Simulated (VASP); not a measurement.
# Fe in VASP: single point with PBE

Aim: the single point of Fe with PBE.

All numbers are computed with VASP 6.6.1; they aren't measurements. Logs are shortened: lines on timing, memory, paths and dates and some standing lists are left out, and cuts for length are marked.

## (1) The cell of the first run

The cell holds a slab with vacuum, 4 atoms: a = 4.004 Å, b = 4.004 Å, c = 15.452 Å, α = 90.00°, β = 90.00°, γ = 120.00°.

## (2) Single point, PBE, collinear spin, ferromagnetic start

File INCAR:

```
SYSTEM = Fe
PREC = Accurate
ENCUT = 520
EDIFF = 1E-6
ISMEAR = -1
SIGMA = 0.1
LREAL = .False.
LASPH = .True.
NELM = 150
ALGO = Normal
ISIF = 2
LWAVE = .False.
LCHARG = .False.
ISPIN = 2
MAGMOM = 2.5 2.5 2.5 2.5
LORBIT = 11
LMAXMIX = 4
LDIPOL = .True.
IDIPOL = 3
DIPOL = 0.5 0.5 0.500
GGA = PE
NBANDS = 28
```

File KPOINTS:

```
Automatic mesh
0
Gamma
  11 11 1
  0 0 0
```

File POSCAR:

```
Fe
1.0
    4.0041382870      0.0000000000      0.0000000000
   -2.0020691435      3.4676854768      0.0000000000
    0.0000000000      0.0000000000     15.4520000000
Fe
4
Direct
    0.0000000000      0.0000000000      0.4270529937
    0.3333333333      0.6666666667      0.4873892144
    0.6666666667      0.3333333333      0.5126107748
    0.0000000000      0.0000000000      0.5729470169
```

Potentials or basis: VASP PAW PBE potentials, release 64 (Fe).

Launch:

```console
cat potpaw_PBE.64/Fe/POTCAR > POTCAR
mpirun -np 1 vasp_std > vasp.out
```

OUTCAR:

```text
SYSTEM = Fe
   PREC = Accurate
   ENCUT = 520
   EDIFF = 1E-6
   ISMEAR = -1
   LREAL = .False.
   LASPH = .True.
   NELM = 150
   ISIF = 2
   ISPIN = 2
   LORBIT = 11
   GGA = PE

 ion  position               nearest neighbor table
   1  0.000  0.000  0.427-   4 2.25   2 2.49   2 2.49   2 2.49   3 2.66   3 2.66   3 2.66
   2  0.333  0.667  0.487-   3 2.34   3 2.34   3 2.34   1 2.49   1 2.49   1 2.49   4 2.66   4 2.66
                             4 2.66
   3  0.667  0.333  0.513-   2 2.34   2 2.34   2 2.34   4 2.49   4 2.49   4 2.49   1 2.66   1 2.66
                             1 2.66
   4  0.000  0.000  0.573-   1 2.25   3 2.49   3 2.49   3 2.49   2 2.66   2 2.66   2 2.66

  LATTYP: Found a hexagonal cell.
 ALAT       =     4.0041382870
 C/A-ratio  =     3.8590075798

  Lattice vectors:

 A1 = (   4.0041382870,   0.0000000000,   0.0000000000)
 A2 = (  -2.0020691435,   3.4676854768,   0.0000000000)
 A3 = (   0.0000000000,   0.0000000000,  15.4520000000)

Analysis of symmetry for initial positions (statically):
=====================================================================
 Subroutine PRICEL returns:
 Original cell was already a primitive cell.

 Routine SETGRP: Setting up the symmetry group for a
 hexagonal supercell.

 Subroutine GETGRP returns: Found 12 space group operations
 (whereof 12 operations were pure point group operations)
 out of a pool of 24 trial point group operations.

The static configuration has the point symmetry D_3d.

Analysis of symmetry for dynamics (positions and initial velocities):
=====================================================================
 Subroutine PRICEL returns:
 Original cell was already a primitive cell.

 Routine SETGRP: Setting up the symmetry group for a
 hexagonal supercell.

 Subroutine GETGRP returns: Found 12 space group operations
 (whereof 12 operations were pure point group operations)
 out of a pool of 24 trial point group operations.

The dynamic configuration has the point symmetry D_3d.

Analysis of structural, dynamic, and magnetic symmetry:
=====================================================================
 Subroutine PRICEL returns:
 Original cell was already a primitive cell.

 Routine SETGRP: Setting up the symmetry group for a
 hexagonal supercell.

 Subroutine GETGRP returns: Found 12 space group operations
 (whereof 12 operations were pure point group operations)
 out of a pool of 24 trial point group operations.

The overall configuration has the point symmetry D_3d.

 Subroutine INISYM returns: Found 12 space group operations
 (whereof 12 operations are pure point group operations),
 and found     1 'primitive' translations

----------------------------------------------------------------------------------------

                                     Primitive cell

  volume of cell :     214.5524

  direct lattice vectors                    reciprocal lattice vectors
     4.004138287  0.000000000  0.000000000     0.249741624  0.144188394  0.000000000
    -2.002069143  3.467685477  0.000000000     0.000000000  0.288376788  0.000000000
     0.000000000  0.000000000 15.452000000     0.000000000  0.000000000  0.064716542

  length of vectors
     4.004138287  4.004138287 15.452000000     0.288376788  0.288376788  0.064716542

  position of ions in fractional coordinates (direct lattice)
     0.000000000  0.000000000  0.427052994
     0.333333333  0.666666667  0.487389214
     0.666666667  0.333333333  0.512610775
     0.000000000  0.000000000  0.572947017

  ion indices of the primitive-cell ions
   primitive index   ion index
                 1           1
                 2           2
                 3           3
                 4           4

----------------------------------------------------------------------------------------

 KPOINTS: Automatic mesh

Automatic generation of k-mesh.
 Grid dimensions read from file:
 generate k-points for:   11   11    1

 Generating k-lattice:

  Cartesian coordinates                     Fractional coordinates (reciprocal lattice)
     0.022703784  0.013108036  0.000000000     0.090909091  0.000000000  0.000000000
     0.000000000  0.026216072  0.000000000     0.000000000  0.090909091  0.000000000
     0.000000000  0.000000000  0.064716542     0.000000000  0.000000000  1.000000000

  Length of vectors
     0.026216072  0.026216072  0.064716542

  Shift w.r.t. Gamma in fractional coordinates (k-lattice)
     0.000000000  0.000000000  0.000000000

 Subroutine IBZKPT returns following result:
 ===========================================

 Found     16 irreducible k-points:

 Following reciprocal coordinates:
            Coordinates               Weight
  0.000000  0.000000  0.000000      1.000000
  0.090909  0.000000  0.000000      6.000000
  0.181818  0.000000  0.000000      6.000000
  0.272727  0.000000  0.000000      6.000000
  0.363636  0.000000  0.000000      6.000000
  0.454545  0.000000  0.000000      6.000000
[... 8 lines left out ...]
  0.272727  0.272727  0.000000      6.000000
  0.363636  0.272727  0.000000      6.000000
   k-points           NKPTS =     16   k-points in BZ     NKDIM =     16   number of bands    NBANDS=     28
   number of dos      NEDOS =    301   number of ions     NIONS =      4
   total plane-waves  NPLWV = 108000
   dimension x,y,z NGX =    30 NGY =   30 NGZ =  120
   dimension x,y,z NGXF=    60 NGYF=   60 NGZF=  240
   ions per type =               4
   NGX,Y,Z   is equivalent  to a cutoff of  12.46, 12.46, 12.91 a.u.
   NGXF,Y,Z  is equivalent  to a cutoff of  24.91, 24.91, 25.82 a.u.
 SYSTEM =  Fe
   PREC   = accura    normal or accurate (medium, high low for compatibility)
   ISTART =      0    job   : 0-new  1-cont  2-samecut
   ICHARG =      2    charge: 1-file 2-atom 10-const
   ISPIN  =      2    spin polarized calculation?
   LNONCOLLINEAR =      F non collinear calculations
   LSORBIT =      F    spin-orbit coupling
   LASPH  =      T    aspherical Exc in radial PAW
   ENCUT  =  520.0 eV  38.22 Ry    6.18 a.u.   7.45  7.45 28.73*2*pi/ulx,y,z
   NELM   =    150;   NELMIN=  2; NELMDL= -5     # of ELM steps
   EDIFF  = 0.1E-05   stopping-criterion for ELM
   LREAL  =      F    real-space projection
   EDIFFG = 0.1E-04   stopping-criterion for IOM
   NSW    =      0    number of steps for IOM
   IBRION =     -1    ionic relax: 0-MD 1-quasi-New 2-CG
   NFREE  =      0    steps in history (QN), initial steepest desc. (CG)
   ISIF   =      2    stress and relaxation
   ISYM   =      2    0-nonsym 1-usesym 2-fastsym
   POTIM  = 0.5000    time-step for ionic-motion
   TEBEG  =    0.0;   TEEND  =   0.0 temperature during run
   PSTRESS=    0.0 pullay stress
   NELECT =      32.0000    total number of electrons
   NUPDOWN=      -1.0000    fix difference up-down
   EMIN   =  10.00;   EMAX   =-10.00  energy-range for DOS
   EFERMI =   0.00;   METHOD = LEGACY
   ISMEAR =    -1;   SIGMA  =   0.10  broadening in eV -4-tet -1-fermi 0-gaus
   EFERMI_NEDOS =   21; number of points for ismear=-14 and -15
   IALGO  =     38    algorithm
   IMIX   =      4    mixing-type and parameters
     AMIX     =   0.40;   BMIX     =  1.00
     AMIX_MAG =   1.60;   BMIX_MAG =  1.00
  volume/ion in A,a.u.               =      53.64       361.97
  Fermi-wavevector in a.u.,A,eV,Ry     =   0.868188  1.640637 10.255392  0.753750
  Thomas-Fermi vector in A             =   1.986830
   LORBIT       =     11    0 simple, 1 ext, 2 COOP (PROOUT), +10 PAW based schemes
   GGA     = PE    functional components
   LHFCALC =     F    Hartree Fock is set to
   AEXX    =    0.0000 exact exchange contribution
   IVDW    =     0    specifies the selected vdW correction
   LEPSILON=     F    determine dielectric tensor
   LRPA    =     F    only Hartree local field effects (RPA)
 spin polarized calculation
  energy-cutoff  :      520.00
  volume of cell :      214.55
 maximum number of plane-waves:      5847
 NGX is ok and might be reduce to    30
   NGX = 15   NGY = 15   NGZ = 57

 dipolmoment           0.000000      0.000000     -0.000000 electrons x Angstroem

 number of electron      32.0000007 magnetization       9.9297253

 number of electron      32.0000007 magnetization      10.7989159

 dipolmoment           0.000000      0.000000      0.000000 electrons x Angstroem

 Free energy of the ion-electron system (eV)
  ---------------------------------------------------
  ext. energy  EPLUGINS =         0.00000000
  ---------------------------------------------------
  free energy    TOTEN  =       -28.72397828 eV

  energy without entropy =      -28.57754604  energy(sigma->0) =      -28.65076216

 E-fermi :  -1.7236     XC(G=0):  -4.1702

 val. band max:       -1.7398454846   @ k =   0.0909   0.0909   0.0000
 cond. band min:      -1.7125016976   @ k =   0.4545   0.0909   0.0000
 fundamental gap:      0.0273437871
 Fermi energy:        -1.7235995065

 spin component 1

 k-point     1 :       0.0000    0.0000    0.0000
  band No.  band energies     occupation
      1      -8.5244      1.00000
      2      -6.0343      1.00000
      3      -6.0343      1.00000
      4      -5.3124      1.00000
      5      -5.1434      1.00000
      6      -5.1434      1.00000
[... 20 lines left out ...]
     27       4.7545      0.00000
     28       5.6754      0.00000

 k-point     2 :       0.0909    0.0000    0.0000
  band No.  band energies     occupation
      1      -8.4193      1.00000
      2      -6.0464      1.00000
      3      -6.0043      1.00000
      4      -5.3285      1.00000
      5      -5.1235      1.00000
      6      -5.1025      1.00000
[... 426 lines left out ...]
 k-point    16 :       0.3636    0.2727    0.0000
  band No.  band energies     occupation
      1      -6.2580      1.00000
      2      -6.1752      1.00000
      3      -5.9089      1.00000
      4      -5.3774      1.00000
      5      -5.2456      1.00000
      6      -5.1720      1.00000
[... 20 lines left out ...]
     27       2.3225      0.00000
     28       4.7083      0.00000
 Fermi energy:        -1.7235995065

 spin component 2

 k-point     1 :       0.0000    0.0000    0.0000
  band No.  band energies     occupation
      1      -8.1779      1.00000
      2      -4.1111      1.00000
      3      -4.1111      1.00000
      4      -4.0727      1.00000
      5      -3.2984      1.00000
      6      -3.1120      1.00000
[... 20 lines left out ...]
     27       5.1849      0.00000
     28       6.7812      0.00000

 k-point     2 :       0.0909    0.0000    0.0000
  band No.  band energies     occupation
      1      -8.0683      1.00000
      2      -4.1557      1.00000
      3      -4.0704      1.00000
      4      -4.0369      1.00000
      5      -3.3176      1.00000
      6      -3.0922      1.00000
[... 426 lines left out ...]
 k-point    16 :       0.3636    0.2727    0.0000
  band No.  band energies     occupation
      1      -5.2757      1.00000
      2      -4.9877      1.00000
      3      -4.5515      1.00000
      4      -3.5904      1.00000
      5      -3.1442      1.00000
      6      -2.9481      1.00000
[... 20 lines left out ...]
     27       3.2986      0.00000
     28       5.0563      0.00000

------------------------ aborting loop because EDIFF is reached ----------------------------------------

 vacuum level on the upper side and lower side of the slab       (xc-potential included)        -0.158        -0.158

  FORCE on cell =-STRESS in cart. coord.  units (eV):
  Direction    XX          YY          ZZ          XY          YZ          ZX
  --------------------------------------------------------------------------------------
  -------------------------------------------------------------------------------------
  Total       -1.0827858     -1.0827858     -0.0771583      0.0000000     -0.0000000      0.0000000
  in kB       -8.0857377     -8.0857377     -0.5761821      0.0000000     -0.0000000      0.0000000
  external PRESSURE =      -5.5825525 kB  Pullay stress =       0.0000000 kB

 VOLUME and BASIS-vectors are now :
 -----------------------------------------------------------------------------
  energy-cutoff  :      520.00
  volume of cell :      214.55
      direct lattice vectors                 reciprocal lattice vectors
     4.004138287  0.000000000  0.000000000     0.249741624  0.144188394  0.000000000
    -2.002069143  3.467685477  0.000000000     0.000000000  0.288376788  0.000000000
     0.000000000  0.000000000 15.452000000     0.000000000  0.000000000  0.064716542

 POSITION                                       TOTAL-FORCE (eV/Angst)
 -----------------------------------------------------------------------------------
      0.00000      0.00000      6.59882         0.000000      0.000000      0.037842
     -0.00000      2.31179      7.53114        -0.000000     -0.000000     -0.027103
      2.00207      1.15590      7.92086         0.000000      0.000000      0.027103
      0.00000      0.00000      8.85318         0.000000      0.000000     -0.037842
 -----------------------------------------------------------------------------------
    total drift:                                0.000000     -0.000000      0.000032

  FREE ENERGIE OF THE ION-ELECTRON SYSTEM (eV)
  ---------------------------------------------------
  free  energy   TOTEN  =       -28.7239782759 eV

  energy  without entropy=      -28.5775460414  energy(sigma->0) =      -28.65076216

 vacuum level on the upper side and lower side of the slab         2.067         2.067

 total charge

# of ion       s       p       d       tot
------------------------------------------
    1        0.463   0.314   6.201   6.978
    2        0.503   0.462   6.252   7.217
    3        0.503   0.462   6.252   7.217
    4        0.463   0.314   6.201   6.978
--------------------------------------------------
tot          1.932   1.552  24.906  28.390

 magnetization (x)

# of ion       s       p       d       tot
------------------------------------------
    1        0.003  -0.008   2.911   2.906
    2       -0.010  -0.032   2.377   2.335
    3       -0.010  -0.032   2.377   2.335
    4        0.003  -0.008   2.911   2.906
--------------------------------------------------
tot         -0.015  -0.081  10.578  10.482
```

Wall time 7.7 min (1 thread of Intel Xeon Platinum 8259CL at 2.50GHz (Skylake/Cascade Lake), shared host); peak memory 0.45 GiB.

What came out:

| Property | Result |
| --- | --- |
| Free energy | -28.7240 eV |
| Largest force | 0.038 eV/Å |
| Net moment | 10.80 μB per cell |
| Site moments | Fe +2.91, +2.33 (each value once) μB |
| Valence electrons inside the program's atomic spheres | Fe 6.98, 7.22 (each value once) |

Forces in eV/Å, atoms in the order of the input:
```
Fe   0.000  0.000  0.038
Fe   0.000  0.000 -0.027
Fe   0.000  0.000  0.027
Fe   0.000  0.000 -0.038
```

Levels at points of the mesh, in eV from the Fermi level:
Spin up:
```
           k point  band 18  band 19  band 20  band 21  band 22  band 23  band 24  band 25
(0.00, 0.00, 0.00)    -1.09    -1.09    -1.01    -0.68    -0.68     1.69     3.74     3.92
```
Spin down:
```
           k point  band 8  band 9  band 10  band 11  band 12  band 13  band 14  band 15
(0.00, 0.00, 0.00)   -0.98   -0.98    -0.18    -0.13    -0.13     0.89     1.31     1.31
```
